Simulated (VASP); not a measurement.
Input of a VASP 6.6.1 run:

Contents of INCAR:

```
SYSTEM = Si5S
ALGO     = Normal         ! electronic algorithm
EDIFF    = 1E-7           ! SCF threshold, eV
ENCUT    = 520            ! plane-wave cutoff, eV
GGA      = PE             ! functional
ISIF     = 2              ! what is computed and relaxed
ISMEAR   = 0              ! smearing method
LASPH    = .True.         ! aspherical terms in the spheres
LCHARG   = .False.        ! write CHGCAR
LREAL    = .False.        ! projectors in reciprocal space
LWAVE    = .False.        ! write WAVECAR
NBANDS   = 22             ! bands
NELM     = 60             ! most SCF steps
PREC     = Accurate       ! precision mode
SIGMA    = 0.1            ! smearing width, eV
```

The input KPOINTS:

```
k-points
0
Gamma
  6 6 4
  0 0 0
```

File POSCAR:

```
Si5S
1.0
    5.1498628400      0.0000000000      0.0000000000
   -2.5749314200      4.4599120500      0.0000000000
    0.0000000000      0.0000000000      4.7210618400
Si S
5 1
Direct
    0.3333333300      0.6666666700      0.5000000000
    0.6666666700      0.3333333300      0.5000000000
    0.3333333300      0.6666666700      0.0000000000
    0.6666666700      0.3333333300      0.0000000000
    0.0000000000      0.0000000000      0.0000000000
    0.0000000000      0.0000000000      0.5000000000
```

Potentials or basis: VASP PAW PBE potentials, release 64 (Si, S).

The run is started by

```bash
$ cat potpaw_PBE.64/Si/POTCAR potpaw_PBE.64/S/POTCAR > POTCAR
$ mpirun -np 1 vasp_std > vasp.out
```

Problem. Estimate the band gap on the k mesh.

Solution. Zero (bands 13 and 14 overlap by 3.69 eV).

Problem. Estimate the pressure.

Solution. -6.8 GPa.

Stress tensor (GPa, compression positive):
```
-14.01   0.00   0.00
  0.00 -14.01   0.00
  0.00   0.00   7.72
```

Caveat: the stress differs along the axes, from -14 to 8 GPa.

Time and hardware: the PBE single point behind this (6 atoms in its input) needed 20 s (wall time) on one MPI rank of Intel Xeon 6975P-C (Granite Rapids). The host was shared with other jobs, which can slow a run.
